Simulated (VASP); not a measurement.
Input of a VASP 6.6.1 run:

The input INCAR:

```
SYSTEM = Ba4Nb
PREC = Accurate
ENCUT = 500
EDIFF = 1E-6
ISMEAR = 0
SIGMA = 0.1
LREAL = .False.
LASPH = .True.
NELM = 120
ALGO = Normal
ISIF = 2
LWAVE = .False.
LCHARG = .False.
GGA = PE
NBANDS = 34
GGA_COMPAT = .False.
```

KPOINTS

```
regular mesh
0
Gamma
  4 4 4
  0 0 0
```

Contents of POSCAR:

```
Ba4Nb
1.0
   -4.0049991726      4.0049991726      4.0049991726
    4.0049991726     -4.0049991726      4.0049991726
    4.0049991726      4.0049991726     -4.0049991726
Ba Nb
4 1
Direct
    0.3912749928      0.3912749928      0.3912749928
    0.6087250072      0.0000000000      0.0000000000
    0.0000000000      0.0000000000      0.6087250072
    0.0000000000      0.6087250072      0.0000000000
    0.0000000000      0.0000000000      0.0000000000
```

Potentials or basis: VASP PAW PBE potentials, release 64 (Ba_sv, Nb_sv).

Run with:

```sh
$ cat potpaw_PBE.64/Ba_sv/POTCAR potpaw_PBE.64/Nb_sv/POTCAR > POTCAR
$ mpirun -np 1 vasp_std > vasp.out
```

Problem. Predict the band gap on the k mesh.

Solution. Zero (an odd number of electrons rules out a gap without spin polarisation).

Problem. Estimate the largest force.

Solution. 0.435 eV/Å.

Problem. What does it give for the pressure?

Solution. 0.8 GPa.

Forces in eV/Å, atoms in the order of the input:
```
Ba   0.251  0.251  0.251
Ba   0.251 -0.251 -0.251
Ba  -0.251 -0.251  0.251
Ba  -0.251  0.251 -0.251
Nb   0.000  0.000  0.000
```

Caveat: spin-orbit coupling is left out, which moves the levels of the heavy elements.

The PBE single point behind this (5 atoms in its input) took 2.7 min (wall time) on one MPI rank of Intel Xeon 8481C. The host was shared, so the time is rough.
